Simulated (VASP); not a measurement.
Here is a VASP 6.6.1 calculation.

Contents of INCAR:

```
  ALGO = Normal
  EDIFF = 1E-6
  ENCUT = 520
  GGA = PE
  GGA_COMPAT = F
  ISIF = 2
  ISMEAR = -1
  ISPIN = 2
  LASPH = T
  LCHARG = T
  LELF = T
  LMAXMIX = 4
  LORBIT = 11
  LREAL = Auto
  LVHAR = T
  LWAVE = F
  MAGMOM = 0.01 0 0 0 0 0.03 0 0 0 0.01 0 0 0 0 0 0.01 0.01 0.01 0.16 0 0.01 0.04 0.03 0 0.02 0.03 0 0.01 0.01 0.01 0.01
  NBANDS = 90
  NELM = 200
  NUPDOWN = 1.0
  PREC = Accurate
  SIGMA = 0.01
```

KPOINTS

```
k-points
0
Gamma
  1 1 1
```

Contents of POSCAR:

```
YAl15N15
1.0
    6.2595139100      0.0000000600      0.0000000000
   -3.1297570100      5.4208980300      0.0000000000
    0.0000000000      0.0000000000     10.0348065900
Al Y N
15 1 15
Direct
    0.3357774679      0.1650558588      0.2305465461
    0.3374169179      0.1634142489      0.7509510953
    0.1676194612      0.3332272586      0.9933914431
    0.3356019250      0.6767636948      0.2420798028
    0.1775767185      0.8427181187      0.5063818574
    0.3353529835      0.6635341525      0.7553579565
    0.1648647809      0.8302402969      0.9953600909
    0.8240833839      0.1652375576      0.2420735246
    0.6581327290      0.3232563960      0.5063844484
    0.8372943809      0.1654687000      0.7553535718
    0.6706012991      0.3359766130      0.9953555069
    0.8326638391      0.6681697258      0.2485818713
    0.6634225685      0.8374317198      0.4998429173
    0.8351299261      0.6656978106      0.7491450814
    0.6686453851      0.8321940267      0.9997186204
    0.1827239354      0.3181528189      0.4799511537
    0.1647796551      0.3360681164      0.1968887972
    0.3364241499      0.1644212776      0.9470734602
    0.1700424492      0.3307844899      0.7177028212
    0.3447283120      0.7002708699      0.4338422431
    0.1614176171      0.8310903406      0.1856189238
    0.3375172212      0.6689480156      0.9470309083
    0.1680766133      0.8266737292      0.6984335908
    0.8005944316      0.1561191425      0.4338333740
    0.6697465384      0.3394134975      0.1856129446
    0.8318970568      0.1633220078      0.9470275201
    0.6741603729      0.3327524240      0.6984336905
    0.8307172122      0.6700897029      0.4453040485
    0.6676680945      0.8331661904      0.1901490560
    0.8332230853      0.6676190790      0.9396839805
    0.6674154281      0.8334021291      0.6913227413
```

Potentials or basis: VASP PAW PBE potentials, release 64 (Al, Y_sv, N).

The run is started by

```sh
$ cat potpaw_PBE.64/Al/POTCAR potpaw_PBE.64/Y_sv/POTCAR potpaw_PBE.64/N/POTCAR > POTCAR
$ mpirun -np 1 vasp_gam > vasp.out
```

Task: What does it give for the pressure?

Result: 6.1 GPa.

Task: Predict the largest force.

Result: 0.011 eV/Å.

Forces in eV/Å, atoms in the order of the input:
```
Al  -0.003  0.002 -0.006
Al   0.004 -0.004  0.000
Al   0.004  0.000  0.004
Al   0.000 -0.002  0.003
Al  -0.003  0.001  0.006
Al   0.000 -0.002 -0.004
Al   0.001  0.001 -0.002
Al   0.001  0.001  0.001
Al  -0.004  0.002  0.007
Al   0.003  0.002 -0.003
Al  -0.001  0.000 -0.002
Al   0.000  0.000 -0.001
Al   0.001 -0.001  0.003
Al   0.002 -0.002 -0.001
Al  -0.004  0.002  0.000
Y    0.007 -0.005  0.004
N   -0.005  0.003 -0.006
N   -0.003  0.001 -0.002
N    0.000  0.000 -0.011
N    0.001 -0.009 -0.003
N    0.002 -0.002  0.008
N    0.000  0.000 -0.004
N   -0.002  0.005  0.002
N    0.009  0.004 -0.001
N    0.003  0.000  0.009
N    0.000  0.000 -0.003
N   -0.006 -0.001  0.001
N   -0.008  0.005 -0.006
N   -0.002  0.001  0.004
N    0.000  0.000  0.000
N    0.001  0.000  0.003
```

Caveat: the k points lie up to 1.16 Å⁻¹ apart, too coarse for converged energies, forces and pressures; the total moment is fixed, so each spin has its own Fermi level and the state may be an excited one.

The PBE single point behind this (31 atoms in its input) took 3.3 min of wall time on one MPI rank of Intel Xeon 8481C. The host was shared with other jobs, which can slow a run.
